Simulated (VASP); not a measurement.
Wanted: the native input for a VASP 6.6.1 run.

```yaml
Task: single point
Functional: PBEsol
Potentials_or_basis: VASP PAW PBE potentials, release 64 (In_d, Se)
Cutoff: 520 eV
k_mesh: 12 × 12 × 12
Occupations: gaussian, width 0.03 eV
Spin: no spin polarisation
Dipole_correction: no
Further_INCAR_settings: ALGO = Normal; EDIFF = 1e-06; NBANDS = 27
```

The structure of InSe lies in POSCAR:

```
InSe
1.0
    1.9999996503      1.1547003365      7.6513364000
   -1.9999996503      1.1547003365      7.6513364000
    0.0000000000     -2.3094006730      7.6513364000
In Se
2 2
Direct
    0.0000000000      0.0000000000      0.0000000000
    0.1122000000      0.1122000000      0.1122000000
    0.6155000000      0.6155000000      0.6155000000
    0.8300000000      0.8300000000      0.8300000000
```

This cell differs from its parent crystal: strain +0.000 along x and y, -0.080 along z.

One way to write it, as run:

INCAR

```
ALGO = Normal
EDIFF = 1E-6
ENCUT = 520
GGA = PS
ISIF = 2
ISMEAR = 0
LASPH = T
LCHARG = T
LELF = T
LREAL = F
LVHAR = T
LWAVE = F
NBANDS = 27
NELM = 80
PREC = Accurate
SIGMA = 0.03
```

KPOINTS

```
k-points
0
Gamma
  12 12 12
```

Potentials or basis: VASP PAW PBE potentials, release 64 (In_d, Se).

Command:

```sh
$ cat potpaw_PBE.64/In_d/POTCAR potpaw_PBE.64/Se/POTCAR > POTCAR
$ mpirun -np 1 vasp_std > vasp.out
```

Results of the run:

```
Pressure               : 5.6 GPa
Largest force          : 0.720 eV/Å
Band gap on the k mesh : 0.16 eV
```

Caveat: the cell differs from its parent crystal (strain +0.000 along x and y, -0.080 along z); the stress differs along the axes, from 4 to 10 GPa; the PAW data sets were made with another functional, which shifts forces and pressure a little; spin-orbit coupling is left out, which moves the levels of the heavy elements.

Wall time 51 min on 1 thread of Oxide Virtual Turin-like Processor, with other jobs on the host, peak memory 0.77 GiB.
